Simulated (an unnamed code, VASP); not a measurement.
CuI: VASP beside the unnamed code

POSCAR

```
CuI
1.0
    0.0000000000      3.0120291147      3.0120291147
    3.0120291147      0.0000000000      3.0120291147
    3.0120291147      3.0120291147      0.0000000000
Cu I
1 1
Direct
    0.0000000000      0.0000000000      0.0000000000
    0.2500000000      0.2500000000      0.2500000000
```

Contents of INCAR.step1:

```
SYSTEM = CuI
PREC = Accurate
ENCUT = 520
ISMEAR = 0
SIGMA = 0.01
LREAL = .False.
LASPH = .True.
NELM = 100
NBANDS = 16
GGA = PE
ALGO = Normal
EDIFF = 1E-4
LWAVE = .True.
LCHARG = .False.
```

Contents of INCAR.step2:

```
SYSTEM = CuI
PREC = Accurate
ENCUT = 520
EDIFF = 1E-6
ISMEAR = 0
SIGMA = 0.01
LREAL = .False.
LASPH = .True.
NELM = 100
ALGO = Normal
ISIF = 2
LWAVE = .False.
LCHARG = .False.
METAGGA = R2SCAN
LMIXTAU = .True.
NBANDS = 16
ISTART = 1
```

The input KPOINTS:

```
regular mesh
0
Gamma
  8 8 8
  0 0 0
```

Input for the unnamed code:

```yaml
crystal:
  lattice:
    - [0.0, 3.0120291147, 3.0120291147]
    - [3.0120291147, 0.0, 3.0120291147]
    - [3.0120291147, 3.0120291147, 0.0]
  atoms:
    - { symbol: Cu, position: [0.0, 0.0, 0.0] }
    - { symbol: I, position: [0.25, 0.25, 0.25] }
kpoints:
  mp_grid: { grid: [8, 8, 8] }
  band_path:
    path:
      - [0.0, 0.0, 0.0]
      - [-0.5, -0.5, 0.0]
      - [-0.375, -0.375, 0.25]
      - [-0.375, 0.0, 0.375]
      - [0.0, 0.0, 0.5]
      - [-0.5, -0.25, 0.25]
    npoints: 1
hamiltonian:
  xc: r2scan
scf:
  occupations: { method: fixed }
  n_extra_bands: 4
output:
  forces: true
  stress: true
  eigenvalues: true
```

Alike in both runs: task single point; functional r2SCAN; k mesh 8 × 8 × 8; no spin polarisation.

|  | VASP | unnamed code |
| --- | --- | --- |
| version | VASP 6.6.1 | unnamed code |
| potentials or method | VASP PAW PBE potentials, release 64 (Cu, I) | plane waves, PAW |
| plane-wave cutoff (eV) | 520 | 500 |
| occupations | gaussian, width 0.01 eV | fixed |
| valence electrons in the cell | 18 | 36 |

VASP gave:

| Property | Result |
| --- | --- |
| gap on the k mesh at the Fermi level (eV) | 1.67 |
| pressure (GPa) | -0.1 |

Q: Estimate the unnamed code's values.

A: gap on the k mesh at the Fermi level (eV): 1.67; pressure (GPa): 0.0.

VASP's potentials were made for PBE, not for r2SCAN. VASP's potentials hold 18 valence electrons a cell and the unnamed code's 36, so a difference there can come from the potentials and not from the codes.

Spin-orbit coupling is off throughout.

Time and hardware:

|  | VASP | unnamed code |
| --- | --- | --- |
| wall time | not given | 3.2 s |
| run on | 1 core | 4 threads |
| processor | Intel Xeon Platinum 8259CL (Skylake/Cascade Lake) | AMD EPYC 7R43 (Zen 3) |
| launch command | `mpirun -np 1 vasp_std > vasp.out` | `dft run input.yaml --threads 4 --pin off --max-ram 4608MiB --backend cpu --events-out ev --progress --plain --runs-dir out` |

Each time is that of a single run on a shared host, so it is rough. A time includes anything else that the run computed. The unnamed code was a development build. These times show the scale of the cost.
